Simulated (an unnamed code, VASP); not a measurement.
# One calculation of ZrAl3B3N, two programs

INCAR

```
ALGO     = Normal         # electronic algorithm
EDIFF    = 1E-6           # SCF threshold, eV
EDIFFG   = -0.01          # ionic threshold
ENCUT    = 600            # plane-wave cutoff, eV
GGA      = PE             # functional
IBRION   = 2              # ionic algorithm
ISIF     = 3              # what is computed and relaxed
ISMEAR   = 0              # smearing method
LASPH    = T              # aspherical terms in the spheres
LCHARG   = F              # write CHGCAR
LREAL    = F              # projectors in reciprocal space
LWAVE    = F              # write WAVECAR
NELM     = 100            # most SCF steps
NSW      = 100            # ionic steps
PREC     = Accurate       # precision mode
SIGMA    = 0.1            # smearing width, eV
```

KPOINTS

```
k-points
0
Gamma
  6 6 6
```

Contents of POSCAR:

```
ZrAl3B3N
1.0
    3.4298012983      1.9801967028      2.5297949162
   -3.4298012983      1.9801967028      2.5297949162
    0.0000000000     -3.9603934056      2.5297949162
Zr Al B N
1 3 3 1
Direct
    0.9137238768      0.9137238768      0.9137238768
    0.4781298171      0.4781298171      0.0734842049
    0.0734842049      0.4781298171      0.4781298171
    0.4781298171      0.0734842049      0.4781298171
    0.7017072692      0.7017072692      0.4412626782
    0.4412626782      0.7017072692      0.7017072692
    0.7017072692      0.4412626782      0.7017072692
    0.2118550676      0.2118550676      0.2118550676
```

Input for the unnamed code:

```yaml
crystal:
  lattice:
    - [3.4298012983, 1.9801967028, 2.5297949162]
    - [-3.4298012983, 1.9801967028, 2.5297949162]
    - [0.0, -3.9603934056, 2.5297949162]
  atoms:
    - { symbol: Zr, position: [0.9137238768, 0.9137238768, 0.9137238768] }
    - { symbol: Al, position: [0.4781298171, 0.4781298171, 0.0734842049] }
    - { symbol: Al, position: [0.0734842049, 0.4781298171, 0.4781298171] }
    - { symbol: Al, position: [0.4781298171, 0.0734842049, 0.4781298171] }
    - { symbol: B, position: [0.7017072692, 0.7017072692, 0.4412626782] }
    - { symbol: B, position: [0.4412626782, 0.7017072692, 0.7017072692] }
    - { symbol: B, position: [0.7017072692, 0.4412626782, 0.7017072692] }
    - { symbol: "N", position: [0.2118550676, 0.2118550676, 0.2118550676] }
basis:
  ecutwfc: 420
kpoints:
  mp_grid: { grid: [6, 6, 6] }
hamiltonian:
  xc: pbe
scf:
  occupations: { method: gaussian, width: 0.1 }
output:
  forces: true
  stress: true
  eigenvalues: true
relax:
  adjacent_minimum: "off"
  f_tol: 0.01
  max_steps: 80
  cell: { stress_tol: 0.05 }
```

Alike in both runs: task relaxation of cell and atoms; functional PBE; k mesh 6 × 6 × 6; occupations gaussian, width 0.1 eV; no spin polarisation.

```csv
,VASP,unnamed code
version,VASP 6.6.1,unnamed code
potentials or method,"VASP PAW PBE potentials, release 64 (Zr_sv, Al, B, N)","scalar-relativistic, plane waves, PAW"
plane-wave cutoff (eV),600,420
valence electrons in the cell,35,35
```

VASP gave:

```
gap on the k mesh at the Fermi level, each at its own relaxed structure (eV)  : none
relaxed volume (Å³/atom)                                                      : 12.85
relaxed length of the cell vector where the two differ most in proportion (Å) : 4.695
```

Question: Estimate the unnamed code's values.

Answer: gap on the k mesh at the Fermi level, each at its own relaxed structure (eV): none; relaxed volume (Å³/atom): 12.86; relaxed length of the cell vector where the two differ most in proportion (Å): 4.696.

A gap of «none» marks a metal or a gap that the smearing closes.

How long it took:

|  | unnamed code | VASP |
| --- | --- | --- |
| wall time | 98 s | not given |
| run on | 1 thread | 1 core |
| processor | Intel Xeon at 2.5 GHz (Skylake/Cascade Lake) | Intel Xeon Platinum 8488C (Sapphire Rapids) |
| launch command | `dft run input.yaml --threads 1 --pin off --max-ram 2560MiB --backend cpu --events-out ev --progress --plain --runs-dir out` | `mpirun -np 1 vasp_std > vasp.out` |

Each run was timed once on a shared host, so it is rough. The unnamed code's time covers its whole relaxation, of 5 steps. The unnamed code was a development build. These times show the scale of the cost.
